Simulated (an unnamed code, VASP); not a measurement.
# One calculation of FeHO, two programs

INCAR

```
PREC = Accurate
ENCUT = 520
EDIFF = 1E-6
ISMEAR = 0
SIGMA = 0.1
LREAL = False
LASPH = True
NELM = 150
ALGO = Normal
ISIF = 2
LWAVE = False
LCHARG = True
ISPIN = 2
MAGMOM = 4 4 0 0 0 0
LORBIT = 11
LMAXMIX = 4
GGA = PE
LELF = True
LVHAR = True
NBANDS = 28
```

Contents of KPOINTS:

```
regular mesh
0
Gamma
  6 6 4
```

File POSCAR:

```
FeHO
1.0
    2.8924637900      0.0000000000      0.0000000000
    0.0000000000      2.8924637900      0.0000000000
    0.0000000000      0.0000000000      6.1235971900
Fe H O
2 2 2
Direct
    0.0000000000      0.5000000000      0.0839000000
    0.5000000000      0.0000000000      0.9161000000
    0.0000000000      0.5000000000      0.6503000300
    0.5000000000      0.0000000000      0.3496999700
    0.0000000000      0.5000000000      0.3300000100
    0.5000000000      0.0000000000      0.6699999900
```

Input for the unnamed code:

```yaml
crystal:
  lattice:
    - [2.89246379, 0.0, 0.0]
    - [0.0, 2.89246379, 0.0]
    - [0.0, 0.0, 6.12359719]
  atoms:
    - { symbol: Fe, position: [0.0, 0.5, 0.0839], spin: 4.0 }
    - { symbol: Fe, position: [0.5, 0.0, 0.9161], spin: 4.0 }
    - { symbol: H, position: [0.0, 0.5, 0.65030003] }
    - { symbol: H, position: [0.5, 0.0, 0.34969997] }
    - { symbol: O, position: [0.0, 0.5, 0.33000001] }
    - { symbol: O, position: [0.5, 0.0, 0.66999999] }
basis:
  ecutwfc: 420
kpoints:
  mp_grid: { grid: [6, 6, 4] }
hamiltonian:
  xc: pbe
scf:
  occupations: { method: gaussian, width: 0.1 }
  lower_state_search: "off"
output:
  forces: true
  stress: true
  eigenvalues: true
  populations: true
magnetization:
  spin_polarized: true
```

Change from the starting cell: species swapped into the CaGaN type (P4/nmm, No. 129).

Alike in both runs: task single point; functional PBE; k mesh 6 × 6 × 4; occupations gaussian, width 0.1 eV; collinear spin.

|  | VASP | unnamed code |
| --- | --- | --- |
| version | VASP 6.6.1 | unnamed code |
| potentials or method | VASP PAW PBE potentials, release 64 (Fe, H, O) | scalar-relativistic, plane waves, PAW |
| plane-wave cutoff (eV) | 520 | 420 |
| valence electrons in the cell | 30 | 46 |

The unnamed code gave:

```
gap on the k mesh at the Fermi level (eV)                     : none
rms of the force components (eV/Å)                            : 3.313
net moment per atom (μB)                                      : 0.71
size of the moment on the site where the two differ most (μB) : 1.39
```

Question: Estimate VASP's values.

Answer: gap on the k mesh at the Fermi level (eV): none; rms of the force components (eV/Å): 3.853; net moment per atom (μB): 0.72; size of the moment on the site where the two differ most (μB): 1.72.

Site moments also hang on the region over which each program counts them. Atom by atom the forces differ by 0.547 eV/Å (rms over components). A gap of «none» marks a metal or a gap that the smearing closes. VASP's potentials hold 30 valence electrons a cell and the unnamed code's 46, so a difference there can come from the potentials and not from the codes.

The k mesh is coarse, so the values compare programs but aren't converged.

Run times:

- unnamed code: 3.4 s of wall time on 1 thread of an AMD EPYC 9R45 (Zen 5), started by `dft run input.yaml --threads 1 --pin off --max-ram 2560MiB --backend cpu --events-out ev --progress --plain --runs-dir out`.

Each time is that of a single run on a host shared with other jobs, which can slow it. A run may also have computed things that aren't shown. The unnamed code was a development build. These times show the scale of the cost.
